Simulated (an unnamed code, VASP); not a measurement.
# TiB in VASP and in the unnamed code

The input INCAR:

```
SYSTEM = TiB
PREC = Accurate ; ENCUT = 500
EDIFF = 1E-6 ; ISMEAR = 0
SIGMA = 0.1 ; LREAL = .False.
LASPH = .True. ; NELM = 120
ALGO = Normal ; ISIF = 2
LWAVE = .False. ; LCHARG = .False.
GGA = PS ; NBANDS = 40
GGA_COMPAT = .False.
```

File KPOINTS:

```
regular mesh
0
Gamma
  6 12 8
  0 0 0
```

POSCAR

```
TiB
1.0
    6.0582800798      0.0000000000      0.0000000000
    0.0000000000      3.0326330086      0.0000000000
    0.0000000000      0.0000000000      4.5263605937
Ti B
4 4
Direct
    0.6773844104      0.2500000000      0.3780253657
    0.3226155896      0.7500000000      0.6219746343
    0.8226155896      0.7500000000      0.8780253657
    0.1773844104      0.2500000000      0.1219746343
    0.5301914863      0.2500000000      0.8999112545
    0.4698085137      0.7500000000      0.1000887455
    0.9698085137      0.7500000000      0.3999112545
    0.0301914863      0.2500000000      0.6000887455
```

Input for the unnamed code:

```yaml
crystal:
  lattice:
    - [6.0582800798, 0.0, 0.0]
    - [0.0, 3.0326330086, 0.0]
    - [0.0, 0.0, 4.5263605937]
  atoms:
    - { symbol: Ti, position: [0.6773844104, 0.25, 0.3780253657] }
    - { symbol: Ti, position: [0.3226155896, 0.75, 0.6219746343] }
    - { symbol: Ti, position: [0.8226155896, 0.75, 0.8780253657] }
    - { symbol: Ti, position: [0.1773844104, 0.25, 0.1219746343] }
    - { symbol: B, position: [0.5301914863, 0.25, 0.8999112545] }
    - { symbol: B, position: [0.4698085137, 0.75, 0.1000887455] }
    - { symbol: B, position: [0.9698085137, 0.75, 0.3999112545] }
    - { symbol: B, position: [0.0301914863, 0.25, 0.6000887455] }
basis: {}
kpoints:
  mp_grid: { grid: [6, 12, 8] }
hamiltonian:
  xc: pbesol
  pseudopotentials: { kind: all_electron, lapw: {} }
scf:
  occupations: { method: gaussian, width: 0.1 }
output:
  forces: true
  stress: true
  eigenvalues: true
```

Alike in both runs: task single point; functional PBEsol; k mesh 6 × 12 × 8; occupations gaussian, width 0.1 eV; no spin polarisation.

|  | VASP | unnamed code |
| --- | --- | --- |
| version | VASP 6.6.1 | unnamed code |
| potentials or method | VASP PAW PBE potentials, release 64 (Ti_sv, B), cutoff 500 eV | scalar-relativistic, all-electron LAPW |

VASP gave:

```
gap on the k mesh at the Fermi level (eV) : none
pressure (GPa)                            : 0.2
rms of the force components (eV/Å)        : 0.004
```

Q: Which values does the unnamed code return?

A: gap on the k mesh at the Fermi level (eV): none; pressure (GPa): 0.0; rms of the force components (eV/Å): 0.001.

VASP's potentials were made for PBE, not for PBEsol. Atom by atom the forces differ by 0.005 eV/Å (rms over components). A gap of «none» marks a metal or a gap that the smearing closes. The unnamed code ran all-electron here, and VASP with PAW potentials.

Time and hardware:

- unnamed code: 74 s of wall time on 4 threads of an Arm Neoverse V2, started by `dft run input.yaml --threads 4 --pin off --max-ram 10240MiB --backend cpu --events-out ev --progress --plain --runs-dir out`.

Each time is that of a single run on a shared host, so it is rough. A time includes anything else that the run computed. The unnamed code was a development build. These times show the scale of the cost.
